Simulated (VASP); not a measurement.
Crystal: SnSe2.

```
CELL_PARAMETERS angstrom
1.91229 1.10406 6.33509
-1.91229 1.10406 6.33509
0.00000 -2.20812 6.33509
ATOMIC_POSITIONS crystal
Sn 0.00000 0.00000 0.00000
Se 0.25056 0.25056 0.25056
Se 0.74944 0.74944 0.74944
```

Program: VASP 6.6.1. Alike in all runs: task single point; no spin polarisation; cell as given.

Q: Order these runs on this cell by their pressure, lowest first.
A. level PBE; potentials or basis VASP PAW PBE potentials, release 64 (Sn_d, Se); k mesh 6 × 6 × 6; cutoff (eV) 500; smearing tetrahedron
B. level LDA; potentials or basis VASP PAW LDA potentials, release 64 (Sn_d, Se); k mesh 4 × 4 × 4; cutoff (eV) 500; smearing gaussian 0.01 eV
C. level r2SCAN; potentials or basis VASP PAW PBE potentials, release 64 (Sn_d, Se); k mesh 6 × 6 × 6; cutoff (eV) 550; smearing gaussian 0.01 eV

A: B (-1.0 GPa), C (1.0 GPa), A (3.0 GPa).

Caveats: some runs use coarse meshes; the PAW data sets were made with another functional, which shifts forces and pressure a little (at least some runs).

Wall times with 3 atoms in the input: LDA single point, 43 s on one MPI rank of Intel Xeon 8481C; PBE single point, 2.1 min on one MPI rank of Intel Xeon 8481C; r2SCAN single point, 9.5 min on one MPI rank of Intel Xeon (Emerald Rapids). Each time covers all that its run computed. The hosts were shared with other jobs.
